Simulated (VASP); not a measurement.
# Sc (I4/mmm) in VASP: a series of runs

Runs on Sc. Level: r2SCAN. Tasks: single point.

Everything below comes from runs of VASP 6.6.1. Logs are shortened: lines on timing, memory, paths and dates and some standing lists are left out, and cuts for length are marked.

## 1. The cell of the first run

Symmetry: I4/mmm, No. 139, tetragonal system. Conventional cell: a = 3.834 Å, b = 3.834 Å, c = 3.435 Å, α = 90.00°, β = 90.00°, γ = 90.00°. Within 4.2 Å of Sc (site symmetry 4/mmm) lie 14 Sc at 3.21 to 3.83 Å.

## 2. Single point, r2SCAN

POSCAR

```
Sc
1.0
   -1.9172054859      1.9172054859      1.7176030000
    1.9172054859     -1.9172054859      1.7176030000
    1.9172054859      1.9172054859     -1.7176030000
Sc
1
Direct
    0.0000000000      0.0000000000      0.0000000000
```

INCAR.step1

```
PREC = Accurate
ENCUT = 520
ISMEAR = 0
SIGMA = 0.15
LREAL = False
LASPH = True
NELM = 100
NBANDS = 12
GGA = PE
ALGO = Normal
EDIFF = 1E-4
LWAVE = True
LCHARG = False
```

INCAR.step2

```
PREC = Accurate
ENCUT = 520
EDIFF = 1E-6
ISMEAR = 0
SIGMA = 0.15
LREAL = False
LASPH = True
NELM = 100
ALGO = Normal
ISIF = 2
LWAVE = False
LCHARG = False
METAGGA = R2SCAN
LMIXTAU = True
NBANDS = 12
ISTART = 1
```

KPOINTS

```
regular mesh
0
Gamma
  18 18 18
```

Potentials or basis: VASP PAW PBE potentials, release 64 (Sc_sv).

On the command line:

```
cat potpaw_PBE.64/Sc_sv/POTCAR > POTCAR
cp INCAR.step1 INCAR
mpirun -np 1 vasp_std > vasp.out
cp INCAR.step2 INCAR
mpirun -np 1 vasp_std > vasp.out
```

OUTCAR:

```text
PREC = Accurate
   ENCUT = 520
   EDIFF = 1E-6
   ISMEAR = 0
   LREAL = False
   LASPH = True
   NELM = 100
   ISIF = 2
   METAGGA = R2SCAN
   ISTART = 1

 ion  position               nearest neighbor table
   1  0.000  0.000  0.000-

  LATTYP: Found a body centered tetragonal cell.
 ALAT       =     3.8344109718
 C/A-ratio  =     0.8958888406

  Lattice vectors:

 A1 = (  -1.9172054859,   1.9172054859,   1.7176030000)
 A2 = (   1.9172054859,  -1.9172054859,   1.7176030000)
 A3 = (   1.9172054859,   1.9172054859,  -1.7176030000)

Analysis of symmetry for initial positions (statically):
=====================================================================
 Subroutine PRICEL returns:
 Original cell was already a primitive cell.

 Routine SETGRP: Setting up the symmetry group for a
 body centered tetragonal supercell.

 Subroutine GETGRP returns: Found 16 space group operations
 (whereof 16 operations were pure point group operations)
 out of a pool of 16 trial point group operations.

The static configuration has the point symmetry D_4h.

Analysis of symmetry for dynamics (positions and initial velocities):
=====================================================================
 Subroutine PRICEL returns:
 Original cell was already a primitive cell.

 Routine SETGRP: Setting up the symmetry group for a
 body centered tetragonal supercell.

 Subroutine GETGRP returns: Found 16 space group operations
 (whereof 16 operations were pure point group operations)
 out of a pool of 16 trial point group operations.

The dynamic configuration has the point symmetry D_4h.

 Subroutine INISYM returns: Found 16 space group operations
 (whereof 16 operations are pure point group operations),
 and found     1 'primitive' translations

----------------------------------------------------------------------------------------

                                     Primitive cell

  volume of cell :      25.2534

  direct lattice vectors                    reciprocal lattice vectors
    -1.917205486  1.917205486  1.717603000     0.000000000  0.260796249  0.291103357
     1.917205486 -1.917205486  1.717603000     0.260796249  0.000000000  0.291103357
     1.917205486  1.917205486 -1.717603000     0.260796249  0.260796249  0.000000000

  length of vectors
     3.209597142  3.209597142  3.209597142     0.390839927  0.390839927  0.368821593

  position of ions in fractional coordinates (direct lattice)
     0.000000000  0.000000000  0.000000000

  ion indices of the primitive-cell ions
   primitive index   ion index
                 1           1

----------------------------------------------------------------------------------------

 KPOINTS: regular mesh

Automatic generation of k-mesh.
 Grid dimensions read from file:
 generate k-points for:   18   18   18

 Generating k-lattice:

  Cartesian coordinates                     Fractional coordinates (reciprocal lattice)
     0.000000000  0.014488681  0.016172409     0.055555556 -0.000000000  0.000000000
     0.014488681  0.000000000  0.016172409    -0.000000000  0.055555556  0.000000000
     0.014488681  0.014488681  0.000000000     0.000000000  0.000000000  0.055555556

  Length of vectors
     0.021713329  0.021713329  0.020490088

  Shift w.r.t. Gamma in fractional coordinates (k-lattice)
     0.000000000  0.000000000  0.000000000

 Subroutine IBZKPT returns following result:
 ===========================================

 Found    480 irreducible k-points:

 Following reciprocal coordinates:
            Coordinates               Weight
  0.000000  0.000000  0.000000      1.000000
  0.055556  0.000000 -0.000000      8.000000
  0.111111  0.000000 -0.000000      8.000000
  0.166667  0.000000  0.000000      8.000000
  0.222222 -0.000000  0.000000      8.000000
  0.277778  0.000000  0.000000      8.000000
[... 16 lines left out ...]
 -0.277778  0.055556 -0.000000     16.000000
 -0.222222  0.055556  0.000000     16.000000
 [... further k-points ...]
   k-points           NKPTS =    480   k-points in BZ     NKDIM =    480   number of bands    NBANDS=     12
   number of dos      NEDOS =    301   number of ions     NIONS =      1
   total plane-waves  NPLWV =  13824
   dimension x,y,z NGX =    24 NGY =   24 NGZ =   24
   dimension x,y,z NGXF=    48 NGYF=   48 NGZF=   48
   ions per type =               1
   NGX,Y,Z   is equivalent  to a cutoff of  12.43, 12.43, 12.43 a.u.
   NGXF,Y,Z  is equivalent  to a cutoff of  24.86, 24.86, 24.86 a.u.
 SYSTEM =  unknown system
   PREC   = accura    normal or accurate (medium, high low for compatibility)
   ISTART =      1    job   : 0-new  1-cont  2-samecut
   ICHARG =      0    charge: 1-file 2-atom 10-const
   ISPIN  =      1    spin polarized calculation?
   LNONCOLLINEAR =      F non collinear calculations
   LSORBIT =      F    spin-orbit coupling
   LASPH  =      T    aspherical Exc in radial PAW
   ENCUT  =  520.0 eV  38.22 Ry    6.18 a.u.   5.97  5.97  5.97*2*pi/ulx,y,z
   NELM   =    100;   NELMIN=  2; NELMDL=  0     # of ELM steps
   EDIFF  = 0.1E-05   stopping-criterion for ELM
   LREAL  =      F    real-space projection
   EDIFFG = 0.1E-04   stopping-criterion for IOM
   NSW    =      0    number of steps for IOM
   IBRION =     -1    ionic relax: 0-MD 1-quasi-New 2-CG
   NFREE  =      0    steps in history (QN), initial steepest desc. (CG)
   ISIF   =      2    stress and relaxation
   ISYM   =      2    0-nonsym 1-usesym 2-fastsym
   POTIM  = 0.5000    time-step for ionic-motion
   TEBEG  =    0.0;   TEEND  =   0.0 temperature during run
   PSTRESS=    0.0 pullay stress
   NELECT =      11.0000    total number of electrons
   NUPDOWN=      -1.0000    fix difference up-down
   EMIN   =  10.00;   EMAX   =-10.00  energy-range for DOS
   EFERMI =   0.00;   METHOD = LEGACY
   ISMEAR =     0;   SIGMA  =   0.15  broadening in eV -4-tet -1-fermi 0-gaus
   EFERMI_NEDOS =   21; number of points for ismear=-14 and -15
   IALGO  =     38    algorithm
   IMIX   =      4    mixing-type and parameters
     AMIX     =   0.40;   BMIX     =  1.00
     AMIX_MAG =   1.60;   BMIX_MAG =  1.00
  volume/ion in A,a.u.               =      25.25       170.42
  Fermi-wavevector in a.u.,A,eV,Ry     =   1.240983  2.345117 20.953486  1.540038
  Thomas-Fermi vector in A             =   2.375400
   LORBIT       =      0    0 simple, 1 ext, 2 COOP (PROOUT), +10 PAW based schemes
   METAGGA = R2SCAN    functional components
   LHFCALC =     F    Hartree Fock is set to
   AEXX    =    0.0000 exact exchange contribution
   IVDW    =     0    specifies the selected vdW correction
   LEPSILON=     F    determine dielectric tensor
   LRPA    =     F    only Hartree local field effects (RPA)
 non-spin polarized calculation
 Gauss-broadening in eV      SIGMA  =   0.15
  energy-cutoff  :      520.00
  volume of cell :       25.25
 maximum number of plane-waves:       700
   NGX = 11   NGY = 11   NGZ = 11

 number of electron      11.0000004 magnetization

 Free energy of the ion-electron system (eV)
  ---------------------------------------------------
  ext. energy  EPLUGINS =         0.00000000
  ---------------------------------------------------
  free energy    TOTEN  =       -11.28003586 eV

  energy without entropy =      -11.25617360  energy(sigma->0) =      -11.26810473

 E-fermi :   3.7058     XC(G=0): -10.4942

 val. band max:        3.7031728650   @ k =  -0.1667  -0.4444   0.1111
 cond. band min:       3.7062485872   @ k =   0.2222   0.1667   0.1667
 fundamental gap:      0.0030757221
 Fermi energy:         3.7058120064

 k-point     1 :       0.0000    0.0000    0.0000
  band No.  band energies     occupation
      1     -48.0840      2.00000
      2     -25.5369      2.00000
      3     -25.5368      2.00000
      4     -25.4999      2.00000
      5      -1.8565      2.00000
      6       4.9451      0.00000
      7       5.6693      0.00000
      8       5.6694      0.00000
      9       6.2183      0.00000
     10       7.0347      0.00000
     11      17.6292      0.00000
     12      17.6292      0.00000

 k-point     2 :       0.0556    0.0000   -0.0000
  band No.  band energies     occupation
      1     -48.0821      2.00000
      2     -25.5430      2.00000
      3     -25.5406      2.00000
      4     -25.5064      2.00000
      5      -1.7675      2.00000
      6       4.9585      0.00000
      7       5.6402      0.00000
      8       5.6644      0.00000
      9       6.2269      0.00000
     10       6.9915      0.00000
     11      17.6184      0.00000
     12      17.7127      0.00000

 k-point     3 :       0.1111    0.0000   -0.0000
  band No.  band energies     occupation
      1     -48.0767      2.00000
      2     -25.5684      2.00000
      3     -25.5514      2.00000
      4     -25.5170      2.00000
      5      -1.5047      2.00000
      6       4.9507      0.00000
      7       5.5218      0.00000
      8       5.7054      0.00000
      9       6.2755      0.00000
     10       6.8916      0.00000
     11      17.5095      0.00000
     12      17.9411      0.00000

 k-point     4 :       0.1667    0.0000    0.0000
  band No.  band energies     occupation
      1     -48.0684      2.00000
      2     -25.6162      2.00000
      3     -25.5678      2.00000
      4     -25.5239      2.00000
      5      -1.0822      2.00000
      6       4.8399      0.00000
      7       5.2805      0.00000
      8       5.8927      0.00000
      9       6.3926      0.00000
     10       6.7934      0.00000
     11      17.0368      0.00000
     12      17.5785      0.00000

 k-point     5 :       0.2222   -0.0000    0.0000
  band No.  band energies     occupation
      1     -48.0581      2.00000
      2     -25.6772      2.00000
      3     -25.5879      2.00000
      4     -25.5292      2.00000
      5      -0.5251      2.00000
      6       4.6425      0.00000
      7       4.9510      0.00000
      8       6.2283      0.00000
      9       6.5707      0.00000
     10       6.7307      0.00000
     11      15.9254      0.00000
     12      16.8478      0.00000
[... 228 lines left out ...]
      1     -48.0326      2.00000
      2     -25.8251      2.00000
      3     -25.6398      2.00000
      4     -25.5415      2.00000
      5       1.1386      2.00000
      6       4.1192      0.00010
      7       4.2156      0.00000
      8       6.7368      0.00000
      9       6.9952      0.00000
     10       7.4501      0.00000
     11      12.7943      0.00000
     12      14.9309      0.00000

 k-point    22 :      -0.3333    0.0556   -0.0000
  band No.  band energies     occupation
      1     -48.0420      2.00000
      2     -25.7715      2.00000
      3     -25.6205      2.00000
      4     -25.5368      2.00000
      5       0.4796      2.00000
      6       4.2932      0.00000
      7       4.4541      0.00000
      8       6.7085      0.00000
      9       6.7885      0.00000
     10       7.0165      0.00000
     11      14.0344      0.00000
     12      15.5228      0.00000

 k-point    23 :      -0.2778    0.0556   -0.0000
  band No.  band energies     occupation
      1     -48.0526      2.00000
      2     -25.7110      2.00000
      3     -25.5980      2.00000
      4     -25.5316      2.00000
      5      -0.1917      2.00000
      6       4.5039      0.00000
      7       4.7777      0.00000
      8       6.4218      0.00000
      9       6.6274      0.00000
     10       6.8112      0.00000
     11      15.3699      0.00000
     12      16.1542      0.00000

 k-point    24 :      -0.2222    0.0556    0.0000
  band No.  band energies     occupation
      1     -48.0631      2.00000
      2     -25.6512      2.00000
      3     -25.5750      2.00000
      4     -25.5259      2.00000
      5      -0.7941      2.00000
      6       4.7108      0.00000
      7       5.1252      0.00000
      8       6.1052      0.00000
      9       6.3687      0.00000
     10       6.8490      0.00000
     11      16.5295      0.00000
     12      16.8659      0.00000

 [... further k-points ...]

------------------------ aborting loop because EDIFF is reached ----------------------------------------

  FORCE on cell =-STRESS in cart. coord.  units (eV):
  Direction    XX          YY          ZZ          XY          YZ          ZX
  --------------------------------------------------------------------------------------
  -------------------------------------------------------------------------------------
  Total       -0.1572077     -0.1572077      0.2611951      0.0000000     -0.0000000     -0.0000000
  in kB       -9.9738822     -9.9738822     16.5712579      0.0000000     -0.0000000     -0.0000000
  external PRESSURE =      -1.1255021 kB  Pullay stress =       0.0000000 kB

 VOLUME and BASIS-vectors are now :
 -----------------------------------------------------------------------------
  energy-cutoff  :      520.00
  volume of cell :       25.25
      direct lattice vectors                 reciprocal lattice vectors
    -1.917205486  1.917205486  1.717603000     0.000000000  0.260796249  0.291103357
     1.917205486 -1.917205486  1.717603000     0.260796249  0.000000000  0.291103357
     1.917205486  1.917205486 -1.717603000     0.260796249  0.260796249  0.000000000

 POSITION                                       TOTAL-FORCE (eV/Angst)
 -----------------------------------------------------------------------------------
      0.00000      0.00000      0.00000        -0.000000      0.000000     -0.000000
 -----------------------------------------------------------------------------------
    total drift:                                0.000000      0.000000      0.000000

  FREE ENERGIE OF THE ION-ELECTRON SYSTEM (eV)
  ---------------------------------------------------
  free  energy   TOTEN  =       -11.2800358633 eV

  energy  without entropy=      -11.2561736020  energy(sigma->0) =      -11.26810473
```

Wall time 4 min (1 thread of Intel Xeon 6975P-C (Granite Rapids), shared host); peak memory 0.25 GiB.

Results:

```yaml
Free_energy: -11.2800 eV
Pressure: -0.1 GPa
Band_gap_on_the_k_mesh: zero (an odd number of electrons rules out a gap without spin polarisation)
```

Stress tensor (GPa, compression positive):
```
-1.00  0.00  0.00
 0.00 -1.00  0.00
 0.00  0.00  1.66
```

Levels at points of the mesh, in eV from the Fermi level:
```tsv
k point	band 2	band 3	band 4	band 5	band 6	band 7	band 8	band 9
(0.00, 0.00, 0.00)	-29.24	-29.24	-29.21	-5.56	1.24	1.96	1.96	2.51
(0.50, 0.00, 0.00)	-29.60	-29.37	-29.25	-1.76	0.20	0.48	2.96	3.69
(0.50, 0.50, 0.00)	-29.62	-29.30	-29.23	-1.91	-0.13	1.05	2.46	3.08
(0.50, 0.50, 0.50)	-29.52	-29.52	-29.41	-1.40	-1.15	4.02	4.02	4.14
```

Caveat: the PAW data sets were made with another functional, which shifts forces and pressure a little.

## 3. Single point, r2SCAN

POSCAR is that of step 2.

INCAR.step1

```
SYSTEM = Sc
PREC     = Accurate       ! precision mode
ENCUT    = 520            ! plane-wave cutoff, eV
ISMEAR   = 0              ! smearing method
SIGMA    = 0.15           ! smearing width, eV
LREAL    = .False.        ! projectors in reciprocal space
LASPH    = .True.         ! aspherical terms in the spheres
NELM     = 100            ! most SCF steps
NBANDS   = 12             ! bands
GGA      = PE             ! functional
ALGO     = Normal         ! electronic algorithm
EDIFF    = 1E-4           ! SCF threshold, eV
LWAVE    = .True.         ! write WAVECAR
LCHARG   = .False.        ! write CHGCAR
```

INCAR.step2

```
SYSTEM = Sc
PREC     = Accurate       ! precision mode
ENCUT    = 520            ! plane-wave cutoff, eV
EDIFF    = 1E-6           ! SCF threshold, eV
ISMEAR   = 0              ! smearing method
SIGMA    = 0.15           ! smearing width, eV
LREAL    = .False.        ! projectors in reciprocal space
LASPH    = .True.         ! aspherical terms in the spheres
NELM     = 100            ! most SCF steps
ALGO     = Normal         ! electronic algorithm
ISIF     = 2              ! what is computed and relaxed
LWAVE    = .False.        ! write WAVECAR
LCHARG   = .True.         ! write CHGCAR
METAGGA  = R2SCAN         ! meta-GGA
LMIXTAU  = .True.       
LELF     = .True.         ! ELF
LVHAR    = .True.       
NBANDS   = 12             ! bands
ISTART   = 1
```

KPOINTS

```
regular mesh
0
Gamma
  20 20 20
  0 0 0
```

Potentials or basis: VASP PAW PBE potentials, release 64 (Sc_sv).

On the command line:

```
cat potpaw_PBE.64/Sc_sv/POTCAR > POTCAR
cp INCAR.step1 INCAR
mpirun -np 1 vasp_std > vasp.out
cp INCAR.step2 INCAR
mpirun -np 1 vasp_std > vasp.out
```

Run time: 5.7 min. Hardware: 1 thread of Intel Xeon 6975P-C (Granite Rapids), shared host; peak memory 0.29 GiB.

It converged, with:

```yaml
Free_energy: -11.2800 eV
Pressure: -0.1 GPa
Band_gap_on_the_k_mesh: zero (an odd number of electrons rules out a gap without spin polarisation)
```

Stress tensor (GPa, compression positive):
```
-1.00  0.00  0.00
 0.00 -1.00  0.00
 0.00  0.00  1.66
```

Levels at points of the mesh, in eV from the Fermi level:
| k point | band 3 | band 4 | band 5 | band 6 | band 7 | band 8 |
| --- | --- | --- | --- | --- | --- | --- |
| (0.00, 0.00, 0.00) | -29.24 | -29.21 | -5.56 | 1.24 | 1.96 | 1.96 |
| (0.50, 0.00, 0.00) | -29.37 | -29.25 | -1.76 | 0.20 | 0.48 | 2.96 |
| (0.50, 0.50, 0.00) | -29.30 | -29.23 | -1.91 | -0.13 | 1.05 | 2.46 |
| (0.50, 0.50, 0.50) | -29.52 | -29.41 | -1.40 | -1.15 | 4.02 | 4.02 |

Caveat: the PAW data sets were made with another functional, which shifts forces and pressure a little.
